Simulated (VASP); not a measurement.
# Mg2Ge2N (P6/mmm) in VASP: notebook

The runs below take Mg2Ge2N through single point, relaxation of cell and atoms, with PBE.

Everything below comes from runs of VASP 6.6.1. Logs are shortened: lines on timing, memory, paths and dates and some standing lists are left out, and cuts for length are marked.

### Step 1. The cell of the first run

The structure is hexagonal, space group P6/mmm (No. 191). Conventional cell: a = 4.401 Å, b = 4.401 Å, c = 7.507 Å, α = 90.00°, β = 90.00°, γ = 120.00°. Within 2.5 Å of Mg (site symmetry 6mm) lie 1 N at 1.91 Å. Within 3.4 Å of Ge (site symmetry -6m2) lie 3 Ge at 2.54 Å and 6 Mg at 3.14 Å. Within 2.5 Å of N (site symmetry 6/mmm) lie 2 Mg at 1.91 Å.

The cell was generated, and may not be a known phase.

### Step 2. Single point, PBE

INCAR

```
PREC = Accurate
ENCUT = 520
EDIFF = 1E-6
ISMEAR = 0
SIGMA = 0.1
LREAL = F
LASPH = T
NELM = 80
ALGO = Normal
ISIF = 2
LWAVE = F
LCHARG = F
GGA = PE
NBANDS = 26
```

KPOINTS

```
Automatic mesh
0
Gamma
  12 12 6
```

POSCAR

```
Mg2Ge2N
1.0
    4.4008207893      0.0000000000      0.0000000000
   -2.2004103946      3.8112226010      0.0000000000
    0.0000000000      0.0000000000      7.5067517977
Mg Ge N
2 2 1
Direct
    0.0000000000      0.0000000000      0.7458289403
    0.0000000000      0.0000000000      0.2541710597
    0.3333333333      0.6666666667      0.5000000000
    0.6666666667      0.3333333333      0.5000000000
    0.0000000000      0.0000000000      0.0000000000
```

Potentials or basis: VASP PAW PBE potentials, release 64 (Mg, Ge_d, N).

The run is started by

```console
$ cat potpaw_PBE.64/Mg/POTCAR potpaw_PBE.64/Ge_d/POTCAR potpaw_PBE.64/N/POTCAR > POTCAR
$ mpirun -np 1 vasp_std > vasp.out
```

OUTCAR:

```text
PREC = Accurate
   ENCUT = 520
   EDIFF = 1E-6
   ISMEAR = 0
   LREAL = F
   LASPH = T
   NELM = 80
   ISIF = 2
   GGA = PE

 ion  position               nearest neighbor table
   1  0.000  0.000  0.746-   5 1.91   4 3.14   3 3.14   3 3.14   4 3.14   4 3.14   3 3.14
   2  0.000  0.000  0.254-   5 1.91   4 3.14   3 3.14   3 3.14   4 3.14   4 3.14   3 3.14
   3  0.333  0.667  0.500-   4 2.54   4 2.54   4 2.54   1 3.14   2 3.14   2 3.14   1 3.14   2 3.14
                             1 3.14
   4  0.667  0.333  0.500-   3 2.54   3 2.54   3 2.54   1 3.14   2 3.14   1 3.14   2 3.14   1 3.14
                             2 3.14
   5  0.000  0.000  0.000-   1 1.91   2 1.91

  LATTYP: Found a hexagonal cell.
 ALAT       =     4.4008207893
 C/A-ratio  =     1.7057617561

  Lattice vectors:

 A1 = (   4.4008207893,   0.0000000000,   0.0000000000)
 A2 = (  -2.2004103946,   3.8112226010,   0.0000000000)
 A3 = (   0.0000000000,   0.0000000000,   7.5067517977)

Analysis of symmetry for initial positions (statically):
=====================================================================
 Subroutine PRICEL returns:
 Original cell was already a primitive cell.

 Routine SETGRP: Setting up the symmetry group for a
 hexagonal supercell.

 Subroutine GETGRP returns: Found 24 space group operations
 (whereof 24 operations were pure point group operations)
 out of a pool of 24 trial point group operations.

The static configuration has the point symmetry D_6h.

Analysis of symmetry for dynamics (positions and initial velocities):
=====================================================================
 Subroutine PRICEL returns:
 Original cell was already a primitive cell.

 Routine SETGRP: Setting up the symmetry group for a
 hexagonal supercell.

 Subroutine GETGRP returns: Found 24 space group operations
 (whereof 24 operations were pure point group operations)
 out of a pool of 24 trial point group operations.

The dynamic configuration has the point symmetry D_6h.

 Subroutine INISYM returns: Found 24 space group operations
 (whereof 24 operations are pure point group operations),
 and found     1 'primitive' translations

----------------------------------------------------------------------------------------

                                     Primitive cell

  volume of cell :     125.9071

  direct lattice vectors                    reciprocal lattice vectors
     4.400820789  0.000000000  0.000000000     0.227230339  0.131191497  0.000000000
    -2.200410395  3.811222601  0.000000000     0.000000000  0.262382995  0.000000000
     0.000000000  0.000000000  7.506751798     0.000000000  0.000000000  0.133213409

  length of vectors
     4.400820789  4.400820789  7.506751798     0.262382995  0.262382995  0.133213409

  position of ions in fractional coordinates (direct lattice)
     0.000000000  0.000000000  0.745828940
     0.000000000  0.000000000  0.254171060
     0.333333333  0.666666667  0.500000000
     0.666666667  0.333333333  0.500000000
     0.000000000  0.000000000  0.000000000

  ion indices of the primitive-cell ions
   primitive index   ion index
                 1           1
                 2           2
                 3           3
                 4           4
                 5           5

----------------------------------------------------------------------------------------

 KPOINTS: Automatic mesh

Automatic generation of k-mesh.
 Grid dimensions read from file:
 generate k-points for:   12   12    6

 Generating k-lattice:

  Cartesian coordinates                     Fractional coordinates (reciprocal lattice)
     0.018935862  0.010932625  0.000000000     0.083333333  0.000000000  0.000000000
     0.000000000  0.021865250  0.000000000     0.000000000  0.083333333  0.000000000
     0.000000000  0.000000000  0.022202235     0.000000000  0.000000000  0.166666667

  Length of vectors
     0.021865250  0.021865250  0.022202235

  Shift w.r.t. Gamma in fractional coordinates (k-lattice)
     0.000000000  0.000000000  0.000000000

 Subroutine IBZKPT returns following result:
 ===========================================

 Found     76 irreducible k-points:

 Following reciprocal coordinates:
            Coordinates               Weight
  0.000000  0.000000  0.000000      1.000000
  0.083333  0.000000  0.000000      6.000000
  0.166667 -0.000000  0.000000      6.000000
  0.250000 -0.000000  0.000000      6.000000
  0.333333  0.000000  0.000000      6.000000
  0.416667  0.000000  0.000000      6.000000
[... 16 lines left out ...]
  0.250000 -0.000000  0.166667     12.000000
  0.333333  0.000000  0.166667     12.000000
 [... further k-points ...]
   k-points           NKPTS =     76   k-points in BZ     NKDIM =     76   number of bands    NBANDS=     26
   number of dos      NEDOS =    301   number of ions     NIONS =      5
   total plane-waves  NPLWV =  72576
   dimension x,y,z NGX =    36 NGY =   36 NGZ =   56
   dimension x,y,z NGXF=    72 NGYF=   72 NGZF=  112
   ions per type =               2   2   1
   NGX,Y,Z   is equivalent  to a cutoff of  13.60, 13.60, 12.40 a.u.
   NGXF,Y,Z  is equivalent  to a cutoff of  27.20, 27.20, 24.80 a.u.
 SYSTEM =  unknown system
   PREC   = accura    normal or accurate (medium, high low for compatibility)
   ISTART =      0    job   : 0-new  1-cont  2-samecut
   ICHARG =      2    charge: 1-file 2-atom 10-const
   ISPIN  =      1    spin polarized calculation?
   LNONCOLLINEAR =      F non collinear calculations
   LSORBIT =      F    spin-orbit coupling
   LASPH  =      T    aspherical Exc in radial PAW
   ENCUT  =  520.0 eV  38.22 Ry    6.18 a.u.   8.18  8.18 13.96*2*pi/ulx,y,z
   NELM   =     80;   NELMIN=  2; NELMDL= -5     # of ELM steps
   EDIFF  = 0.1E-05   stopping-criterion for ELM
   LREAL  =      F    real-space projection
   EDIFFG = 0.1E-04   stopping-criterion for IOM
   NSW    =      0    number of steps for IOM
   IBRION =     -1    ionic relax: 0-MD 1-quasi-New 2-CG
   NFREE  =      0    steps in history (QN), initial steepest desc. (CG)
   ISIF   =      2    stress and relaxation
   ISYM   =      2    0-nonsym 1-usesym 2-fastsym
   POTIM  = 0.5000    time-step for ionic-motion
   TEBEG  =    0.0;   TEEND  =   0.0 temperature during run
   PSTRESS=    0.0 pullay stress
   NELECT =      37.0000    total number of electrons
   NUPDOWN=      -1.0000    fix difference up-down
   EMIN   =  10.00;   EMAX   =-10.00  energy-range for DOS
   EFERMI =   0.00;   METHOD = LEGACY
   ISMEAR =     0;   SIGMA  =   0.10  broadening in eV -4-tet -1-fermi 0-gaus
   EFERMI_NEDOS =   21; number of points for ismear=-14 and -15
   IALGO  =     38    algorithm
   IMIX   =      4    mixing-type and parameters
     AMIX     =   0.40;   BMIX     =  1.00
     AMIX_MAG =   1.60;   BMIX_MAG =  1.00
  volume/ion in A,a.u.               =      25.18       169.93
  Fermi-wavevector in a.u.,A,eV,Ry     =   1.088409  2.056794 16.117921  1.184634
  Thomas-Fermi vector in A             =   2.224590
   LORBIT       =      0    0 simple, 1 ext, 2 COOP (PROOUT), +10 PAW based schemes
   GGA     = PE    functional components
   LHFCALC =     F    Hartree Fock is set to
   AEXX    =    0.0000 exact exchange contribution
   IVDW    =     0    specifies the selected vdW correction
   LEPSILON=     F    determine dielectric tensor
   LRPA    =     F    only Hartree local field effects (RPA)
 non-spin polarized calculation
 Gauss-broadening in eV      SIGMA  =   0.10
  energy-cutoff  :      520.00
  volume of cell :      125.91
 maximum number of plane-waves:      3418
 NGX is ok and might be reduce to    36

 number of electron      36.9999956 magnetization

 Free energy of the ion-electron system (eV)
  ---------------------------------------------------
  ext. energy  EPLUGINS =         0.00000000
  ---------------------------------------------------
  free energy    TOTEN  =       -17.22858212 eV

  energy without entropy =      -17.18821325  energy(sigma->0) =      -17.20839768

 E-fermi :   1.4547     XC(G=0):  -8.1208

 val. band max:        1.4532236616   @ k =   0.4167   0.1667   0.5000
 cond. band min:       1.4559191169   @ k =   0.0833   0.0000   0.0000
 fundamental gap:      0.0026954553
 Fermi energy:         1.4547308153

 k-point     1 :       0.0000    0.0000    0.0000
  band No.  band energies     occupation
      1     -23.2682      2.00000
      2     -23.2682      2.00000
      3     -23.2371      2.00000
      4     -23.2077      2.00000
      5     -23.2077      2.00000
      6     -23.1704      2.00000
[... 18 lines left out ...]
     25       7.8139      0.00000
     26       7.8236      0.00000

 k-point     2 :       0.0833    0.0000    0.0000
  band No.  band energies     occupation
      1     -23.2751      2.00000
      2     -23.2734      2.00000
      3     -23.2394      2.00000
      4     -23.2083      2.00000
      5     -23.2067      2.00000
      6     -23.1629      2.00000
[... 18 lines left out ...]
     25       7.1768      0.00000
     26       7.3569      0.00000

 k-point     3 :       0.1667   -0.0000    0.0000
  band No.  band energies     occupation
      1     -23.2904      2.00000
      2     -23.2870      2.00000
      3     -23.2412      2.00000
      4     -23.2100      2.00000
      5     -23.2038      2.00000
      6     -23.1462      2.00000
[... 18 lines left out ...]
     25       6.5368      0.00000
     26       6.8009      0.00000

 k-point     4 :       0.2500   -0.0000    0.0000
  band No.  band energies     occupation
      1     -23.3068      2.00000
      2     -23.3032      2.00000
      3     -23.2409      2.00000
      4     -23.2122      2.00000
      5     -23.1993      2.00000
      6     -23.1287      2.00000
[... 18 lines left out ...]
     25       6.3549      0.00000
     26       7.8194      0.00000

 k-point     5 :       0.3333    0.0000    0.0000
  band No.  band energies     occupation
      1     -23.3203      2.00000
      2     -23.3171      2.00000
      3     -23.2397      2.00000
      4     -23.2143      2.00000
      5     -23.1942      2.00000
      6     -23.1344      2.00000
[... 18 lines left out ...]
     25       6.0339      0.00000
     26       7.4498      0.00000

 k-point     6 :       0.4167    0.0000    0.0000
  band No.  band energies     occupation
      1     -23.3291      2.00000
      2     -23.3263      2.00000
      3     -23.2386      2.00000
      4     -23.2158      2.00000
      5     -23.1898      2.00000
      6     -23.1393      2.00000
[... 427 lines left out ...]
 k-point    21 :       0.0833    0.0000    0.1667
  band No.  band energies     occupation
      1     -23.2751      2.00000
      2     -23.2734      2.00000
      3     -23.2394      2.00000
      4     -23.2083      2.00000
      5     -23.2067      2.00000
      6     -23.1629      2.00000
[... 18 lines left out ...]
     25       7.1618      0.00000
     26       7.4577      0.00000

 k-point    22 :       0.1667   -0.0000    0.1667
  band No.  band energies     occupation
      1     -23.2904      2.00000
      2     -23.2870      2.00000
      3     -23.2412      2.00000
      4     -23.2100      2.00000
      5     -23.2038      2.00000
      6     -23.1462      2.00000
[... 18 lines left out ...]
     25       6.5385      0.00000
     26       6.8603      0.00000

 k-point    23 :       0.2500   -0.0000    0.1667
  band No.  band energies     occupation
      1     -23.3068      2.00000
      2     -23.3032      2.00000
      3     -23.2409      2.00000
      4     -23.2122      2.00000
      5     -23.1993      2.00000
      6     -23.1287      2.00000
[... 18 lines left out ...]
     25       6.4217      0.00000
     26       7.5209      0.00000

 k-point    24 :       0.3333    0.0000    0.1667
  band No.  band energies     occupation
      1     -23.3203      2.00000
      2     -23.3171      2.00000
      3     -23.2397      2.00000
      4     -23.2143      2.00000
      5     -23.1942      2.00000
      6     -23.1344      2.00000
[... 18 lines left out ...]
     25       6.1151      0.00000
     26       7.3091      0.00000

 [... further k-points ...]

------------------------ aborting loop because EDIFF is reached ----------------------------------------

  FORCE on cell =-STRESS in cart. coord.  units (eV):
  Direction    XX          YY          ZZ          XY          YZ          ZX
  --------------------------------------------------------------------------------------
  -------------------------------------------------------------------------------------
  Total       -0.0307042     -0.0307042     -0.0120356     -0.0000000      0.0000000      0.0000000
  in kB       -0.3907129     -0.3907129     -0.1531545     -0.0000000      0.0000000      0.0000000
  external PRESSURE =      -0.3115268 kB  Pullay stress =       0.0000000 kB

 VOLUME and BASIS-vectors are now :
 -----------------------------------------------------------------------------
  energy-cutoff  :      520.00
  volume of cell :      125.91
      direct lattice vectors                 reciprocal lattice vectors
     4.400820789  0.000000000  0.000000000     0.227230339  0.131191497  0.000000000
    -2.200410395  3.811222601  0.000000000     0.000000000  0.262382995  0.000000000
     0.000000000  0.000000000  7.506751798     0.000000000  0.000000000  0.133213409

 POSITION                                       TOTAL-FORCE (eV/Angst)
 -----------------------------------------------------------------------------------
      0.00000      0.00000      5.59875        -0.000000     -0.000000     -0.032389
      0.00000      0.00000      1.90800        -0.000000      0.000000      0.032389
     -0.00000      2.54082      3.75338        -0.000000      0.000000     -0.000000
      2.20041      1.27041      3.75338         0.000000     -0.000000      0.000000
      0.00000      0.00000      0.00000        -0.000000     -0.000000      0.000000
 -----------------------------------------------------------------------------------
    total drift:                                0.000000      0.000000     -0.000000

  FREE ENERGIE OF THE ION-ELECTRON SYSTEM (eV)
  ---------------------------------------------------
  free  energy   TOTEN  =       -17.2285821165 eV

  energy  without entropy=      -17.1882132452  energy(sigma->0) =      -17.20839768
```

Run time: 2 min. Hardware: 1 thread of Intel Xeon 6975P-C (Granite Rapids), shared host; peak memory 0.42 GiB.

What came out:

* Free energy: -17.2286 eV
* Pressure: 0.0 GPa
* Largest force: 0.032 eV/Å
* Band gap on the k mesh: zero (an odd number of electrons rules out a gap without spin polarisation)

Forces on the atoms (eV/Å):
```
Mg   0.000  0.000 -0.032
Mg   0.000  0.000  0.032
Ge   0.000  0.000  0.000
Ge   0.000  0.000  0.000
N    0.000  0.000  0.000
```

Caveat: an odd number of electrons without spin polarisation forces a metal; a magnetic or distorted state may lie lower.

[end of part 1 of 2]
